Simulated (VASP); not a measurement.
# Al16CuN16 (a cell with a defect) in VASP: single point with PBE

Aim: the single point of Al16CuN16 (a cell with a defect) with PBE.

Everything below comes from runs of VASP 6.6.1. Logs are shortened: lines on timing, memory, paths and dates and some standing lists are left out, and cuts for length are marked.

### Step 1. The cell of the first run

The cell holds a defect, 33 atoms: a = 6.260 Å, b = 6.260 Å, c = 10.036 Å, α = 90.00°, β = 90.00°, γ = 120.00°.

### Step 2. Single point, PBE

File INCAR:

```
SYSTEM = Al16CuN16
PREC = Accurate
ENCUT = 520
EDIFF = 1E-6
ISMEAR = 0
SIGMA = 0.01
LREAL = Auto
LASPH = .True.
NELM = 120
ALGO = Normal
ISIF = 2
LWAVE = .False.
LCHARG = .False.
GGA = PE
NBANDS = 92
NELECT = 140.0
GGA_COMPAT = .False.
```

File KPOINTS:

```
Automatic mesh
0
Gamma
  1 1 1
  0.25 0.25 0.25
```

File POSCAR:

```
Al16CuN16
1.0
    6.2604124029      0.0000000578      0.0000000000
   -3.1302062515      5.4216761502      0.0000000000
    0.0000000000      0.0000000000     10.0361163407
Al N Cu
16 16 1
Direct
    0.3216672889      0.1602551175      0.2438190589
    0.1703221578      0.3401741785      0.5010295725
    0.3365304847      0.1720410328      0.7529352074
    0.1667082980      0.3359168227      0.9984998154
    0.3355004478      0.6741935486      0.2381585307
    0.1847565353      0.8297191484      0.5173930851
    0.3310967345      0.6618267776      0.7531592136
    0.1698227203      0.8342858580      0.9824035019
    0.8368540320      0.1588235512      0.2440727596
    0.6669038145      0.3309702423      0.5106643400
    0.8350061802      0.1717507295      0.7531677297
    0.6676356262      0.3373707071      0.9961361562
    0.8440433701      0.6917734069      0.2122140595
    0.6474950111      0.8282395084      0.5149711782
    0.8328413349      0.6664705832      0.7284748631
    0.6620463031      0.8351138452      0.9826817660
    0.3434732106      0.1753697539      0.4480045317
    0.1731941996      0.3461016035      0.1827752248
    0.3329387036      0.1745246583      0.9378847615
    0.1673273093      0.3326710474      0.6883213680
    0.3330164773      0.6687060905      0.4359359383
    0.1866819568      0.8367969223      0.1647727014
    0.3269011904      0.6591995893      0.9331203695
    0.1844260484      0.8408361095      0.7024752471
    0.8282206908      0.1723301097      0.4445692112
    0.6698676246      0.3378218853      0.1872227749
    0.8368115984      0.1751662589      0.9378389850
    0.6616074425      0.3203492806      0.6998767858
    0.8332960275      0.6654537101      0.5168089457
    0.6496392278      0.8366506278      0.1643566807
    0.8313882692      0.6696539463      0.9302564948
    0.6593185602      0.8408273711      0.7004145057
   -0.0260349951     -0.0614580758      0.3850563871
```

Potentials or basis: VASP PAW PBE potentials, release 64 (Al, N, Cu).

On the command line:

```sh
$ cat potpaw_PBE.64/Al/POTCAR potpaw_PBE.64/N/POTCAR potpaw_PBE.64/Cu/POTCAR > POTCAR
$ mpirun -np 1 vasp_std > vasp.out
```

OUTCAR:

```text
SYSTEM = Al16CuN16
   PREC = Accurate
   ENCUT = 520
   EDIFF = 1E-6
   ISMEAR = 0
   LREAL = Auto
   LASPH = .True.
   NELM = 120
   ISIF = 2
   GGA = PE
   NELECT = 140.0

 ion  position               nearest neighbor table
   1  0.322  0.160  0.244-  18 1.92  22 1.93  26 1.97  17 2.05  33 2.38  13 2.98   9 3.03   4 3.05
                             5 3.09  12 3.11   2 3.15   8 3.16   5 3.18   9 3.23  10 3.27   6 3.28
   2  0.170  0.340  0.501-  20 1.88  21 1.90  17 1.91  25 1.94  33 2.47   6 3.03  14 3.03   7 3.07
                             3 3.11  11 3.12  10 3.12  10 3.14   1 3.15   9 3.15   5 3.20  14 3.24
   3  0.337  0.172  0.753-  28 1.84  19 1.86  24 1.87  20 1.90   8 2.94   6 3.01  10 3.02  12 3.03
                             4 3.06   7 3.08   2 3.11  15 3.11  11 3.12  11 3.14  15 3.17   7 3.18
   4  0.167  0.336  0.998-  18 1.85  23 1.87  19 1.88  27 1.89   5 3.02   7 3.03   9 3.05   1 3.05
                            11 3.05   3 3.06   8 3.11  16 3.12  12 3.13  12 3.13  16 3.15   8 3.15
   5  0.336  0.674  0.238-  22 1.84  30 1.86  18 1.86  21 1.99   4 3.02   1 3.09   9 3.09   8 3.12
                            16 3.12  13 3.14  13 3.14   1 3.18   9 3.18   2 3.20  14 3.25   6 3.26
   6  0.185  0.830  0.517-  24 1.86  21 1.87  29 1.91  17 2.00  33 2.21  15 2.85  14 2.90   7 2.92
                             3 3.01   2 3.03  10 3.08  10 3.18   2 3.25   5 3.26   1 3.28  14 3.36
   7  0.331  0.662  0.753-  23 1.81  24 1.84  32 1.86  20 1.90   6 2.92  16 2.92   8 2.93  14 2.94
                             4 3.03   2 3.07   3 3.08  11 3.09  15 3.14  15 3.14  11 3.17   3 3.18
   8  0.170  0.834  0.982-  22 1.83  23 1.87  19 1.90  31 1.91  13 2.91   7 2.93   3 2.94  16 3.08
                             4 3.11   5 3.12  12 3.13  15 3.14  12 3.14   4 3.15   1 3.16  16 3.18
   9  0.837  0.159  0.244-  30 1.93  18 1.93  26 1.96  25 2.02  33 2.41  13 2.96   1 3.03   4 3.05
                             5 3.09  12 3.12   2 3.15  16 3.16   5 3.18   1 3.23  10 3.26  14 3.26
  10  0.667  0.331  0.511-  29 1.81  25 1.86  17 1.86  28 1.90  15 2.84  11 3.01   3 3.02   6 3.08
                            14 3.09   2 3.12   2 3.14  14 3.18   6 3.18   9 3.26   1 3.27
  11  0.835  0.172  0.753-  28 1.83  27 1.85  32 1.87  20 1.92  16 2.94  10 3.01  14 3.03  12 3.03
                             4 3.05   7 3.09  15 3.11   2 3.12   3 3.12   3 3.14  15 3.17   7 3.17
  12  0.668  0.337  0.996-  27 1.89  19 1.91  26 1.92  31 1.92  13 2.90   3 3.03  11 3.03   1 3.11
                             9 3.12   4 3.13  16 3.13   8 3.13   4 3.13   8 3.14  16 3.14  15 3.22
  13  0.844  0.692  0.212-  30 1.91  22 1.92  26 1.94  33 2.19  12 2.90  16 2.90   8 2.91   9 2.96
                             1 2.98   5 3.14   5 3.14   1 3.31   9 3.33
  14  0.647  0.828  0.515-  32 1.86  21 1.88  29 1.89  25 2.00  33 2.22  15 2.85   6 2.90   7 2.94
                             2 3.03  11 3.03  10 3.09  10 3.18   2 3.24   5 3.25   9 3.26   6 3.36
  15  0.833  0.666  0.728-  28 1.90  32 1.91  24 1.92  31 2.03  29 2.12  10 2.84   6 2.85  14 2.85
                             3 3.11  11 3.11   8 3.14   7 3.14   7 3.14  16 3.15  11 3.17   3 3.17
  16  0.662  0.835  0.983-  30 1.83  23 1.88  31 1.89  27 1.90  13 2.90   7 2.92  11 2.94   8 3.08
                             5 3.12   4 3.12  12 3.13  12 3.14  15 3.15   4 3.15   9 3.16   8 3.18
  17  0.343  0.175  0.448-  10 1.86   2 1.91   6 2.00   1 2.05  33 2.13
  18  0.173  0.346  0.183-   4 1.85   5 1.86   1 1.92   9 1.93
  19  0.333  0.175  0.938-   3 1.86   4 1.88   8 1.90  12 1.91
  20  0.167  0.333  0.688-   2 1.88   7 1.90   3 1.90  11 1.92
  21  0.333  0.669  0.436-   6 1.87  14 1.88   2 1.90   5 1.99
  22  0.187  0.837  0.165-   8 1.83   5 1.84  13 1.92   1 1.93
  23  0.327  0.659  0.933-   7 1.81   8 1.87   4 1.87  16 1.88
  24  0.184  0.841  0.702-   7 1.84   6 1.86   3 1.87  15 1.92
  25  0.828  0.172  0.445-  10 1.86   2 1.94  14 2.00   9 2.02  33 2.16
  26  0.670  0.338  0.187-  12 1.92  13 1.94   9 1.96   1 1.97
  27  0.837  0.175  0.938-  11 1.85   4 1.89  12 1.89  16 1.90
  28  0.662  0.320  0.700-  11 1.83   3 1.84  15 1.90  10 1.90
  29  0.833  0.665  0.517-  10 1.81  14 1.89   6 1.91  33 1.99  15 2.12
  30  0.650  0.837  0.164-  16 1.83   5 1.86  13 1.91   9 1.93
  31  0.831  0.670  0.930-  16 1.89   8 1.91  12 1.92  15 2.03
  32  0.659  0.841  0.700-   7 1.86  14 1.86  11 1.87  15 1.91
  33  0.974  0.939  0.385-  29 1.99  17 2.13  25 2.16  13 2.19   6 2.21  14 2.22   1 2.38   9 2.41
                             2 2.47

  LATTYP: Found a hexagonal cell.
 ALAT       =     6.2604124029
 C/A-ratio  =     1.6031078617

  Lattice vectors:

 A1 = (   6.2604124029,   0.0000000578,   0.0000000000)
 A2 = (  -3.1302062515,   5.4216761502,   0.0000000000)
 A3 = (   0.0000000000,   0.0000000000,  10.0361163407)

Analysis of symmetry for initial positions (statically):
=====================================================================
 Subroutine PRICEL returns:
 Original cell was already a primitive cell.

 Routine SETGRP: Setting up the symmetry group for a
 hexagonal supercell.

 Subroutine GETGRP returns: Found  1 space group operations
 (whereof  1 operations were pure point group operations)
 out of a pool of 24 trial point group operations.

The static configuration has the point symmetry C_1 .

[... 122 lines left out ...]
     0.250000000  0.250000000  0.250000000

 Subroutine IBZKPT returns following result:
 ===========================================

 Found      6 irreducible k-points:

 Following reciprocal coordinates:
            Coordinates               Weight
  0.250000  0.250000  0.250000      2.000000
 -0.250000  0.500000  0.250000      2.000000
  0.500000  0.250000  0.250000      2.000000
 -0.250000 -0.250000  0.250000      2.000000
  0.250000  0.500000  0.250000      2.000000
  0.500000 -0.250000  0.250000      2.000000
   k-points           NKPTS =      6   k-points in BZ     NKDIM =      6   number of bands    NBANDS=     92
   number of dos      NEDOS =    301   number of ions     NIONS =     33
   total plane-waves  NPLWV = 184320
   dimension x,y,z NGX =    48 NGY =   48 NGZ =   80
   dimension x,y,z NGXF=    96 NGYF=   96 NGZF=  160
   ions per type =              16  16   1
   NGX,Y,Z   is equivalent  to a cutoff of  12.75, 12.75, 13.25 a.u.
   NGXF,Y,Z  is equivalent  to a cutoff of  25.49, 25.49, 26.50 a.u.
 SYSTEM =  Al16CuN16
   PREC   = accura    normal or accurate (medium, high low for compatibility)
   ISTART =      0    job   : 0-new  1-cont  2-samecut
   ICHARG =      2    charge: 1-file 2-atom 10-const
   ISPIN  =      1    spin polarized calculation?
   LNONCOLLINEAR =      F non collinear calculations
   LSORBIT =      F    spin-orbit coupling
   LASPH  =      T    aspherical Exc in radial PAW
   ENCUT  =  520.0 eV  38.22 Ry    6.18 a.u.  11.64 11.64 18.66*2*pi/ulx,y,z
   NELM   =    120;   NELMIN=  2; NELMDL= -5     # of ELM steps
   EDIFF  = 0.1E-05   stopping-criterion for ELM
   LREAL  =      T    real-space projection
   EDIFFG = 0.1E-04   stopping-criterion for IOM
   NSW    =      0    number of steps for IOM
   IBRION =     -1    ionic relax: 0-MD 1-quasi-New 2-CG
   NFREE  =      0    steps in history (QN), initial steepest desc. (CG)
   ISIF   =      2    stress and relaxation
   ISYM   =      2    0-nonsym 1-usesym 2-fastsym
   POTIM  = 0.5000    time-step for ionic-motion
   TEBEG  =    0.0;   TEEND  =   0.0 temperature during run
   PSTRESS=    0.0 pullay stress
   NELECT =     140.0000    total number of electrons
   NUPDOWN=      -1.0000    fix difference up-down
   EMIN   =  10.00;   EMAX   =-10.00  energy-range for DOS
   EFERMI =   0.00;   METHOD = LEGACY
   ISMEAR =     0;   SIGMA  =   0.01  broadening in eV -4-tet -1-fermi 0-gaus
   EFERMI_NEDOS =   21; number of points for ismear=-14 and -15
   IALGO  =     38    algorithm
   IMIX   =      4    mixing-type and parameters
     AMIX     =   0.40;   BMIX     =  1.00
     AMIX_MAG =   1.60;   BMIX_MAG =  1.00
  volume/ion in A,a.u.               =      10.32        69.66
  Fermi-wavevector in a.u.,A,eV,Ry     =   1.217167  2.300112 20.156964  1.481495
  Thomas-Fermi vector in A             =   2.352496
   LORBIT       =      0    0 simple, 1 ext, 2 COOP (PROOUT), +10 PAW based schemes
   GGA     = PE    functional components
   LHFCALC =     F    Hartree Fock is set to
   AEXX    =    0.0000 exact exchange contribution
   IVDW    =     0    specifies the selected vdW correction
   LEPSILON=     F    determine dielectric tensor
   LRPA    =     F    only Hartree local field effects (RPA)
 non-spin polarized calculation
 Gauss-broadening in eV      SIGMA  =   0.01
  energy-cutoff  :      520.00
  volume of cell :      340.65
 maximum number of plane-waves:      9150
 NGX is ok and might be reduce to    48

 number of electron     140.0000008 magnetization

 Free energy of the ion-electron system (eV)
  ---------------------------------------------------
  ext. energy  EPLUGINS =         0.00000000
  ---------------------------------------------------
  free energy    TOTEN  =      -227.31731367 eV

  energy without entropy =     -227.31731367  energy(sigma->0) =     -227.31731367

 E-fermi :   9.7500     XC(G=0): -11.0910

 val. band max:        9.6755803570   @ k =   0.5000  -0.2500   0.2500
 cond. band min:      11.5175299552   @ k =   0.2500   0.2500   0.2500
 fundamental gap:      1.8419495983
 Fermi energy:         9.7499911984

 k-point     1 :       0.2500    0.2500    0.2500
  band No.  band energies     occupation
      1      -8.5534      2.00000
      2      -7.9717      2.00000
      3      -7.9219      2.00000
      4      -7.8725      2.00000
      5      -7.4715      2.00000
      6      -7.3421      2.00000
[... 499 lines left out ...]
     81      13.2659      0.00000
     82      13.4068      0.00000
 [bands above 82 left out]

------------------------ aborting loop because EDIFF is reached ----------------------------------------

  FORCE on cell =-STRESS in cart. coord.  units (eV):
  Direction    XX          YY          ZZ          XY          YZ          ZX
  --------------------------------------------------------------------------------------
  -------------------------------------------------------------------------------------
  Total       27.2500266     20.9125252     49.4920368     -1.8622260     -0.9805800      0.0440812
  in kB      128.1667312     98.3591700    232.7789497     -8.7587223     -4.6120225      0.2073297
  external PRESSURE =     153.1016170 kB  Pullay stress =       0.0000000 kB

 VOLUME and BASIS-vectors are now :
 -----------------------------------------------------------------------------
  energy-cutoff  :      520.00
  volume of cell :      340.65
      direct lattice vectors                 reciprocal lattice vectors
     6.260412403  0.000000058  0.000000000     0.159733885  0.092222403  0.000000000
    -3.130206252  5.421676150  0.000000000    -0.000000002  0.184444804  0.000000000
     0.000000000  0.000000000 10.036116341     0.000000000  0.000000000  0.099640136

 POSITION                                       TOTAL-FORCE (eV/Angst)
 -----------------------------------------------------------------------------------
      1.51214      0.86885      2.44700         0.071963     -0.059363     -0.029786
      0.00147      1.84431      5.02839        -0.178133      0.123265      0.009289
      1.56830      0.93275      7.55655         0.109991     -0.053028      0.026099
     -0.00783      1.82123     10.02106        -0.070514      0.066530     -0.002276
     -0.00999      3.65526      2.39019         0.122826     -0.096528      0.032792
     -1.44054      4.49847      5.19262        -0.087131     -0.010182      0.016317
[... 25 lines left out ...]
      1.49564      4.55869      7.02944        -0.211382      0.134496      0.132034
      3.15959      5.08847      3.86447        -0.135700      0.061535     -0.099731
 -----------------------------------------------------------------------------------
    total drift:                                0.000396      0.003548      0.018577

  FREE ENERGIE OF THE ION-ELECTRON SYSTEM (eV)
  ---------------------------------------------------
  free  energy   TOTEN  =      -227.3173136744 eV

  energy  without entropy=     -227.3173136744  energy(sigma->0) =     -227.31731367
```

Wall time 8.2 min (1 thread of Intel Xeon 8481C, shared host); peak memory 0.5 GiB.

Results:

| Property | Result |
| --- | --- |
| Free energy | -227.3173 eV |
| Largest force | 0.283 eV/Å |

Forces in eV/Å, atoms in the order of the input:
```
Al   0.072 -0.059 -0.030
Al  -0.178  0.123  0.009
Al   0.110 -0.053  0.026
Al  -0.071  0.067 -0.002
Al   0.123 -0.097  0.033
Al  -0.087 -0.010  0.016
Al   0.173 -0.050 -0.016
Al  -0.150  0.092  0.046
Al   0.099 -0.037 -0.006
Al  -0.102  0.129  0.029
Al   0.129 -0.136 -0.019
Al  -0.137  0.067 -0.006
Al   0.117 -0.053  0.049
Al  -0.104  0.035 -0.068
Al   0.099 -0.059 -0.015
Al  -0.101  0.036 -0.034
N    0.172 -0.152 -0.164
N   -0.074  0.060  0.093
N    0.151 -0.083  0.003
N   -0.151  0.121  0.019
N    0.182 -0.078  0.140
N   -0.133  0.081 -0.210
N    0.189 -0.058  0.018
N   -0.197  0.121 -0.088
N    0.129 -0.003  0.138
N   -0.142  0.090  0.036
N    0.149 -0.134  0.033
N   -0.181  0.099 -0.073
N    0.155 -0.172  0.055
N   -0.108  0.042 -0.014
N    0.216 -0.124 -0.030
N   -0.211  0.134  0.132
Cu  -0.136  0.062 -0.100
```

Levels at points of the mesh, in eV from the Fermi level:
```csv
k point,band 67,band 68,band 69,band 70,band 71,band 72,band 73,band 74
"(0.25, 0.25, 0.25)",-3.49,-3.27,-3.01,-0.19,1.77,2.01,2.18,2.31
```

Caveat: the k points lie up to 0.58 Å⁻¹ apart; the cell carries a net charge on a neutralising background, which shifts energy and pressure; the cell is charged against a uniform background, so pressure and absolute levels hang on convention.
